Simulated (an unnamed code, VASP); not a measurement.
**One calculation of CoCl3, two programs**

The input INCAR:

```
SYSTEM = CoCl3
PREC = Accurate ; ENCUT = 520
EDIFF = 1E-6 ; ISMEAR = 0
SIGMA = 0.05 ; LREAL = .False.
LASPH = .True. ; NELM = 150
ALGO = Fast ; ISIF = 2
LWAVE = .False. ; LCHARG = .True.
ISPIN = 2 ; MAGMOM = 2.6 0.02 0.02 0.02
LORBIT = 11 ; LMAXMIX = 4
LDAU = .True. ; LDAUTYPE = 2
LDAUL = 2 -1 ; LDAUU = 3.3 0
LDAUJ = 0 0 ; LDAUPRINT = 1
GGA = PE ; LELF = .True.
LVHAR = .True. ; NBANDS = 27
```

The input KPOINTS:

```
regular mesh
0
Gamma
  6 6 6
  0 0 0
```

Contents of POSCAR:

```
CoCl3
1.0
    4.6897318391      0.0000000000      0.0000000000
    0.0000000000      4.6897318391      0.0000000000
    0.0000000000      0.0000000000      4.6897318391
Co Cl
1 3
Direct
    0.0000000000      0.0000000000      0.0000000000
    0.5000000000      0.0000000000      0.0000000000
    0.0000000000      0.0000000000      0.5000000000
    0.0000000000      0.5000000000      0.0000000000
```

Input for the unnamed code:

```yaml
crystal:
  lattice:
    - [4.6897318391, 0.0, 0.0]
    - [0.0, 4.6897318391, 0.0]
    - [0.0, 0.0, 4.6897318391]
  atoms:
    - { symbol: Co, position: [0.0, 0.0, 0.0], spin: 2.62 }
    - { symbol: Cl, position: [0.5, 0.0, 0.0] }
    - { symbol: Cl, position: [0.0, 0.0, 0.5] }
    - { symbol: Cl, position: [0.0, 0.5, 0.0] }
basis:
  ecutwfc: 420
  ecutrho_ratio: 4
kpoints:
  mp_grid: { grid: [6, 6, 6] }
hamiltonian:
  xc: pbe
  hubbard:
    sites:
      - { species: Co, l: d, u_eff: 3.3, starting_ns: start.occupation_matrices }
    ns_hold: { iters: 6 }
scf:
  occupations: { method: gaussian, width: 0.05 }
  lower_state_search: "off"
output:
  forces: true
  stress: true
  eigenvalues: true
  populations: true
  hubbard: { sites: [{ species: Co, l: d }] }
magnetization:
  spin_polarized: true
```

Alike in both runs: task single point; functional PBE; k mesh 6 × 6 × 6; occupations gaussian, width 0.05 eV; collinear spin; Hubbard terms Co d U = 3.3 eV.

```csv
,VASP,unnamed code
version,VASP 6.6.1,unnamed code
potentials or method,"VASP PAW PBE potentials, release 64 (Co, Cl)","scalar-relativistic, plane waves, PAW"
plane-wave cutoff (eV),520,420
valence electrons in the cell,30,38
```

VASP gave:

```
gap on the k mesh at the Fermi level (eV)                     : none
pressure (GPa)                                                : 0.3
net moment per atom (μB)                                      : 0.69
size of the moment on the site where the two differ most (μB) : 0.11
```

**Question.** Estimate the unnamed code's values.

**Answer.** gap on the k mesh at the Fermi level (eV): none; pressure (GPa): 2.0; net moment per atom (μB): 0.64; size of the moment on the site where the two differ most (μB): 0.02.

Site moments also hang on the region over which each program counts them. The programs project onto different local orbitals, so the same U acts differently, and such runs can settle in different states. A gap of «none» marks a metal or a gap that the smearing closes. VASP's potentials hold 30 valence electrons a cell and the unnamed code's 38, so a difference there can come from the potentials and not from the codes. The unnamed code's warnings: filled band counts differ across k points, symmetry narrowed by occupation matrices.

Time and hardware:

|  | unnamed code | VASP |
| --- | --- | --- |
| wall time | 11 s | not given |
| run on | 2 threads | 1 core |
| processor | Arm Neoverse V2 | virtual AMD Turin |
| launch command | `dft run input.yaml --threads 2 --pin off --max-ram 2662MiB --backend cpu --events-out ev --progress --plain --runs-dir out` | `mpirun -np 1 vasp_std > vasp.out` |

Each run was timed once on a shared host, so it is rough. A run may also have computed things that aren't shown. The unnamed code was a development build.
